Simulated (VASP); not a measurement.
# Al3Zn8Ga13O32 in VASP: further runs, part 2 of 2

VASP 6.6.1.

### 3 Relaxation of volume and atoms at fixed shape, PBEsol

The input, INCAR:

```
PREC = Accurate
ENCUT = 700
EDIFF = 1E-7
ISMEAR = -1
SIGMA = 0.05
LREAL = Auto
LASPH = True
NELM = 120
ALGO = Normal
ISIF = 8
LWAVE = False
LCHARG = False
GGA = PS
IBRION = 2
NSW = 100
EDIFFG = -0.03
ISYM = -1
GGA_COMPAT = False
NELMIN = 4
```

The input, KPOINTS:

```
explicit points
1
Reciprocal
  0.25000000   0.25000000   0.25000000 1
```

The input, POSCAR:

```
Al3Zn8Ga13O32
1.0
    8.2926660000      0.0000000000      0.0000000000
    0.0000000000      8.2926660000      0.0000000000
    0.0000000000      0.0000000000      8.2926660000
Zn Ga O Al
8 13 32 3
Direct
    0.8727320000      0.3777430000      0.3778910000
    0.3741870000      0.8762350000      0.3745190000
    0.3708250000      0.3740350000      0.8717080000
    0.1261960000      0.1247490000      0.1298600000
    0.8774130000      0.8738520000      0.8740930000
    0.6241510000      0.6263380000      0.1285110000
    0.6208030000      0.1212000000      0.6249900000
    0.1228640000      0.6288950000      0.6239980000
    0.5003600000      0.0042980000      0.0017300000
    0.7434620000      0.2489100000      0.0004910000
    0.7488530000      0.0003240000      0.2539310000
    0.2534980000      0.7524990000      0.9957510000
    0.2518470000      0.2526470000      0.4978100000
    0.2473240000      0.4956940000      0.2502450000
    0.4987960000      0.2505550000      0.2511980000
    0.7497820000      0.7505070000      0.5004060000
    0.2517520000      0.9975710000      0.7440040000
    0.7510180000      0.5000310000      0.7485460000
    0.9996310000      0.7508120000      0.2521390000
    0.9991870000      0.2512510000      0.7457110000
    0.5017940000      0.7515550000      0.7522210000
    0.5137550000      0.0075990000      0.2410760000
    0.7386990000      0.2350840000      0.2403590000
    0.5127140000      0.2369210000      0.0109520000
    0.7356690000      0.0115730000      0.0120030000
    0.0103280000      0.5106740000      0.2438570000
    0.2386450000      0.7361990000      0.2397010000
    0.0107910000      0.7393590000      0.0121660000
    0.2340980000      0.5119770000      0.0123050000
    0.0133080000      0.0120960000      0.7370530000
    0.2386670000      0.2386180000      0.7384810000
    0.0130030000      0.2368470000      0.5110850000
    0.2393000000      0.0080470000      0.5092490000
    0.2640570000      0.2568380000      0.2564980000
    0.4894930000      0.4848910000      0.2626300000
    0.4839140000      0.2634520000      0.4890490000
    0.2609890000      0.4871130000      0.4849190000
    0.5119980000      0.5121660000      0.7386890000
    0.7387690000      0.7405530000      0.7358610000
    0.5128420000      0.7343630000      0.5126100000
    0.7365080000      0.5124450000      0.5148090000
    0.7624500000      0.7660410000      0.2630750000
    0.9866960000      0.9870170000      0.2679340000
    0.9866150000      0.7595370000      0.4857300000
    0.7639560000      0.9912790000      0.4847590000
    0.7634050000      0.2618940000      0.7609640000
    0.9874990000      0.4922640000      0.7623380000
    0.9890770000      0.2601560000      0.9889970000
    0.7631660000      0.4877340000      0.9892570000
    0.2662240000      0.7607640000      0.7600780000
    0.4918270000      0.9857290000      0.7614750000
    0.4884460000      0.7601400000      0.9921090000
    0.2597090000      0.9858490000      0.9862610000
    0.0032670000      0.4975300000      0.9976740000
    0.9964920000      0.0006850000      0.5008920000
    0.5011530000      0.4992720000      0.5053460000
```

Potentials or basis: VASP PAW PBE potentials, release 64 (Zn, Ga_d, O, Al).

Command:

```bash
$ cat potpaw_PBE.64/Zn/POTCAR potpaw_PBE.64/Ga_d/POTCAR potpaw_PBE.64/O/POTCAR potpaw_PBE.64/Al/POTCAR > POTCAR
$ mpirun -np 1 vasp_std > vasp.out
```

OUTCAR:

```text
PREC = Accurate
   ENCUT = 700
   EDIFF = 1E-7
   ISMEAR = -1
   LREAL = Auto
   LASPH = True
   NELM = 120
   ISIF = 8
   GGA = PS
   IBRION = 2
   NSW = 100
   EDIFFG = -0.03
   ISYM = -1
   NELMIN = 4

 ion  position               nearest neighbor table
   1  0.873  0.378  0.378-  26 1.94  41 1.95  23 1.98  32 1.98
   2  0.374  0.876  0.375-  33 1.92  22 1.94  27 1.97  40 2.00
   3  0.371  0.374  0.872-  31 1.92  38 1.97  29 1.99  24 2.00
   4  0.126  0.125  0.130-  34 1.90  48 1.98  43 1.99  53 1.99
   5  0.877  0.874  0.874-  28 1.94  39 1.96  30 1.97  25 2.00
   6  0.624  0.626  0.129-  52 1.94  35 1.96  42 1.98  49 2.00
   7  0.621  0.121  0.625-  51 1.92  45 1.98  36 1.99  46 2.01
   8  0.123  0.629  0.624-  44 1.94  47 1.96  50 1.97  37 2.01
[... 735 lines left out ...]
  free energy    TOTEN  =      -347.52283987 eV

  energy without entropy =     -347.52283987  energy(sigma->0) =     -347.52283987

 E-fermi :   4.4102     XC(G=0): -11.9164

 val. band max:        3.1435498366   @ k =   0.2500   0.2500   0.2500
 cond. band min:       7.0387625184   @ k =   0.2500   0.2500   0.2500
 fundamental gap:      3.8952126818
 Fermi energy:         4.4101656871

 k-point     1 :       0.2500    0.2500    0.2500
  band No.  band energies     occupation
      1     -15.3853      2.00000
      2     -15.0322      2.00000
      3     -15.0275      2.00000
      4     -15.0254      2.00000
      5     -14.5383      2.00000
      6     -14.5348      2.00000
[... 237 lines left out ...]
    244       9.9828      0.00000
    245      10.0393      0.00000
 [bands above 245 left out]

------------------------ aborting loop because EDIFF is reached ----------------------------------------

  FORCE on cell =-STRESS in cart. coord.  units (eV):
  Direction    XX          YY          ZZ          XY          YZ          ZX
  --------------------------------------------------------------------------------------
  -------------------------------------------------------------------------------------
  Total       -0.0565885     -0.0044666      0.0080018     -2.4296131     -2.4380524     -2.4290179
  in kB       -0.1584303     -0.0125051      0.0224025     -6.8021623     -6.8257895     -6.8004958
  external PRESSURE =      -0.0495110 kB  Pullay stress =       0.0000000 kB
[... 71 lines left out ...]
  FREE ENERGIE OF THE ION-ELECTRON SYSTEM (eV)
  ---------------------------------------------------
  free  energy   TOTEN  =      -347.5228398666 eV

  energy  without entropy=     -347.5228398665  energy(sigma->0) =     -347.52283987

 reached required accuracy - stopping structural energy minimisation
```

OSZICAR:

```text
N       E                     dE             d eps       ncg     rms          rms(c)
DAV:   1     0.105067336333E+05    0.10507E+05   -0.20141E+05   566   0.339E+03
DAV:   2     0.251365854083E+04   -0.79931E+04   -0.73718E+04   558   0.104E+03
DAV:   3     0.173536993363E+02   -0.24963E+04   -0.23501E+04   662   0.390E+02
[... 172 lines left out ...]
DAV:   6    -0.347522840450E+03   -0.82431E-06   -0.71236E-05   724   0.710E-02    0.817E-03
DAV:   7    -0.347522840596E+03   -0.14600E-06   -0.10583E-05   788   0.254E-02    0.628E-03
DAV:   8    -0.347522839642E+03    0.95375E-06   -0.56467E-06   820   0.448E-02    0.342E-03
DAV:   9    -0.347522839815E+03   -0.17284E-06   -0.31027E-06   732   0.960E-03    0.156E-03
DAV:  10    -0.347522839867E+03   -0.51892E-07   -0.96621E-07   540   0.722E-03
  12 F= -.34752284E+03 E0= -.34752284E+03  d E =-.110915E-02
```

CONTCAR:

```text
Al3Zn8Ga13O32
   1.00000000000000
     8.3023347628848558    0.0000000000000000    0.0000000000000000
     0.0000000000000000    8.3023347628848558    0.0000000000000000
     0.0000000000000000    0.0000000000000000    8.3023347628848558
  Zn              Ga              O               Al
     8    13    32     3
Direct
     0.8750318450539168    0.3755856343205866    0.3758482403743380
     0.3738062856382016    0.8730337097454206    0.3763781400437635
     0.3735381338148832    0.3757585335146660    0.8737790728779466
     0.1233129653530975    0.1257175728727200    0.1257497351646709
     0.8767814538839094    0.8739773079706249    0.8741924523618563
     0.6261161133447922    0.6231520924618554    0.1268163833854991
[... 48 lines left out ...]
     0.9998158104560135    0.9997060775496235    0.4999093719243301
     0.4996297762520594    0.4997342117590952    0.5006636737827062

  0.00000000E+00  0.00000000E+00  0.00000000E+00
  0.00000000E+00  0.00000000E+00  0.00000000E+00
  0.00000000E+00  0.00000000E+00  0.00000000E+00
  0.00000000E+00  0.00000000E+00  0.00000000E+00
  0.00000000E+00  0.00000000E+00  0.00000000E+00
  0.00000000E+00  0.00000000E+00  0.00000000E+00
[... 48 lines left out ...]
  0.00000000E+00  0.00000000E+00  0.00000000E+00
  0.00000000E+00  0.00000000E+00  0.00000000E+00
```

Wall time 1.9 h (1 thread of Intel Xeon Platinum 8259CL at 2.50GHz (Skylake/Cascade Lake), shared host); peak memory 0.99 GiB.

Results:

```
Free energy                           : -347.5228 eV
Relaxed volume                        : 10.22 Å³/atom
Relaxed cell                          : a = 8.302 Å, b = 8.302 Å, c = 8.302 Å, α = 90.00°, β = 90.00°, γ = 90.00°
Space group after relaxing (to 0.1 Å) : R-3m (No. 166)
Energy gained by relaxing             : 15.4 meV/atom
Ionic steps                           : 12
Pressure after relaxing               : 0.0 GPa
Largest force after relaxing          : 0.029 eV/Å
Band gap on the k mesh                : 3.90 eV
```

Forces on the atoms (eV/Å):
```
Zn   0.015 -0.001  0.007
Zn   0.009  0.023 -0.003
Zn   0.012  0.004  0.010
Zn   0.012 -0.008  0.014
Zn  -0.018 -0.007  0.001
Zn  -0.009  0.013 -0.015
Zn  -0.014 -0.021 -0.005
Zn  -0.010 -0.003 -0.020
Ga  -0.002 -0.010 -0.003
Ga   0.004 -0.001  0.007
Ga   0.001 -0.007  0.005
Ga   0.021  0.020  0.003
Ga   0.022 -0.004  0.004
Ga   0.012  0.002  0.003
Ga  -0.001  0.001  0.008
Ga  -0.009  0.001  0.000
Ga  -0.006  0.003  0.012
Ga  -0.018 -0.003  0.005
Ga  -0.005  0.023 -0.005
Ga  -0.002 -0.014  0.009
Ga  -0.003  0.002 -0.009
O   -0.006 -0.007 -0.005
O    0.003 -0.005  0.007
O   -0.004  0.000 -0.010
O   -0.002 -0.004 -0.006
O    0.007  0.008 -0.004
O   -0.010 -0.004 -0.002
O   -0.002  0.010 -0.005
O    0.010  0.004 -0.006
O    0.000 -0.005  0.004
O   -0.015 -0.004  0.009
O    0.013  0.001  0.005
O    0.002 -0.001  0.009
O    0.013  0.004  0.011
O    0.005  0.004 -0.011
O    0.006 -0.003  0.006
O    0.001  0.000  0.003
O   -0.007 -0.001 -0.001
O   -0.015 -0.004 -0.015
O    0.000  0.001 -0.017
O    0.002 -0.003  0.000
O    0.000  0.009 -0.001
O   -0.003  0.003  0.005
O    0.002 -0.008  0.002
O    0.002  0.006  0.009
O   -0.002 -0.004  0.007
O   -0.011 -0.004 -0.001
O   -0.005 -0.003  0.006
O    0.006 -0.003 -0.002
O   -0.003  0.002  0.006
O    0.003  0.006 -0.002
O   -0.008  0.002 -0.011
O    0.004  0.004  0.003
Al  -0.005 -0.011 -0.006
Al   0.002  0.001  0.008
Al   0.005 -0.006 -0.023
```

Stress tensor (GPa, compression positive):
```
-0.02 -0.68 -0.68
-0.68  0.00 -0.68
-0.68 -0.68  0.00
```

The path:
```csv
step,energy change (eV),largest force (eV/Å),pressure (GPa),volume (Å³)
1,0.0000,1.3390,1.40,570.27
2,-0.6796,0.5996,-1.85,577.67
3,-0.6886,0.5693,-1.56,576.89
4,-0.8159,0.2578,0.83,570.08
5,-0.8180,0.2264,0.55,570.84
6,-0.8461,0.1273,-0.12,572.56
7,-0.8463,0.1427,-0.19,572.71
8,-0.8552,0.0717,0.00,572.20
9,-0.8558,0.0863,0.08,572.01
10,-0.8591,0.0433,0.02,572.22
11,-0.8593,0.0425,-0.01,572.27
12,-0.8604,0.0291,0.00,572.27
```

Caveat: the PAW data sets were made with another functional, which shifts forces and pressure a little; a shifted mesh leaves out Γ, where band edges can lie. A k mesh can miss the band edges.
